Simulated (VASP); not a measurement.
Wanted: the native input for a VASP 6.6.1 run.

```yaml
Task: electric field gradients
Functional: LDA
Potentials_or_basis: VASP PAW LDA potentials, release 64 (La, P)
Cutoff: 400 eV
k_mesh: 10 × 10 × 10
Occupations: fermi-dirac, width 0.03 eV
Spin: no spin polarisation
Dipole_correction: no
Further_INCAR_settings: ALGO = Normal; EDIFF = 1e-08; NBANDS = 15
```

The structure of LaP lies in POSCAR:

```
LaP
1.0
    0.0000000000      2.9522500000      3.0125000000
    2.9522500000      0.0000000000      3.0125000000
    2.9522500000      2.9522500000      0.0000000000
La P
1 1
Direct
    0.0000000000      0.0000000000      0.0000000000
    0.5000000000      0.5000000000      0.5000000000
```

This cell differs from its parent crystal: equal xx and yy strain of -2 %.

These files were run (other wordings do the same):

INCAR

```
PREC = Accurate ; ENCUT = 400
EDIFF = 1E-8 ; ISMEAR = -1
SIGMA = 0.03 ; LREAL = F
LASPH = T ; NELM = 200
ALGO = Normal ; ISIF = 2
LWAVE = F ; LCHARG = F
LEFG = T ; NBANDS = 15
GGA_COMPAT = F ; LMAXMIX = 6
```

KPOINTS

```
regular mesh
0
Gamma
  10 10 10
```

Potentials or basis: VASP PAW LDA potentials, release 64 (La, P).

Run with:

```bash
$ cat potpaw_LDA.64/La/POTCAR potpaw_LDA.64/P/POTCAR > POTCAR
$ mpirun -np 1 vasp_std > vasp.out
```

Results of the run:

| Item | Value |
| --- | --- |
| Pressure | -0.2 GPa |
| Band gap on the k mesh | zero (bands 8 and 9 overlap by 0.21 eV) |
| Largest electric field gradient by atom | La +31.1; P +6.5 V/Å² |

Caveat: the cell differs from its parent crystal (equal xx and yy strain of -2 %); semilocal functionals underestimate gaps, and a narrow one can read as zero; without QUAD_EFG the Cq values of the log hold for a quadrupole moment of 1 mb, not for the nuclei; spin-orbit coupling is left out, which moves the levels of the heavy elements.

Run time: 65 s on 1 thread of Intel Xeon 8481C (shared host), peak memory 0.2 GiB.
